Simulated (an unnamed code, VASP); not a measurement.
## One calculation of Ti, two programs

```
Ti
1.0
     2.58995    0.00000    0.00000
     0.00000    2.58995    0.00000
     0.00000    0.00000    2.58995
Ti
1
Direct
  0.00000 0.00000 0.00000
```

Alike in both runs: task single point; functional LDA; k mesh 14 × 14 × 14; occupations fermi-dirac, width 0.1 eV; no spin polarisation.

|  | VASP | unnamed code |
| --- | --- | --- |
| version | VASP 6.6.1 | unnamed code |
| potentials or method | VASP PAW LDA potentials, release 64 (Ti_sv), cutoff 520 eV | plane waves (420 eV) with PAW, scalar-relativistic |
| valence electrons in the cell | 12 | 12 |

|  | VASP | unnamed code | unnamed code less VASP |
| --- | --- | --- | --- |
| pressure (GPa) | -3.5 | -3.5 | 0.00 |

LDA's correlation is that of Perdew and Zunger in VASP and of Perdew and Wang (1992) in the unnamed code.
